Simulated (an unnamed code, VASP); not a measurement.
## NiO: VASP beside the unnamed code

```
Ni O
1.0
     0.00955    2.05005    2.05002
     2.06922   -0.00052    2.06009
     2.07073    2.06164   -0.00203
Ni O
1 1
Direct
  0.01213 0.01221 0.98143
  0.49897 0.53086 0.48120
```

Alike in both runs: task single point; functional r2SCAN; k mesh 7 × 7 × 7; occupations tetrahedron; collinear spin.

|  | VASP | unnamed code |
| --- | --- | --- |
| version | VASP 6.6.1 | unnamed code |
| potentials or method | VASP PAW PBE potentials, release 64 (Ni, O) | PAW plane waves |
| plane-wave cutoff (eV) | 660 | 500 |
| valence electrons in the cell | 16 | 24 |

VASP gave:

* pressure (GPa): -1.9
* traceless stress, the component that is largest in VASP (GPa): 0.33
* rms of the force components (eV/Å): 0.210
* net moment per atom (μB): 0.00

Task: What did the unnamed code give for the same quantities?

Result: Pressure (GPa): -1.1; traceless stress, the component that is largest in VASP (GPa): 0.35; rms of the force components (eV/Å): 0.209; net moment per atom (μB): 0.00.

VASP's potentials were made for PBE, not for r2SCAN. Atom by atom the forces differ by 0.002 eV/Å (rms over components). VASP's potentials hold 16 valence electrons a cell and the unnamed code's 24, so a difference there can come from the potentials and not from the codes. The unnamed code's warnings: band table not solved further, product built on unsolved table, seeded moment not kept, spin hold released, stability check not made, tetrahedron derivatives may miss energy slope.

The k mesh is coarse, so the values compare programs but aren't converged.
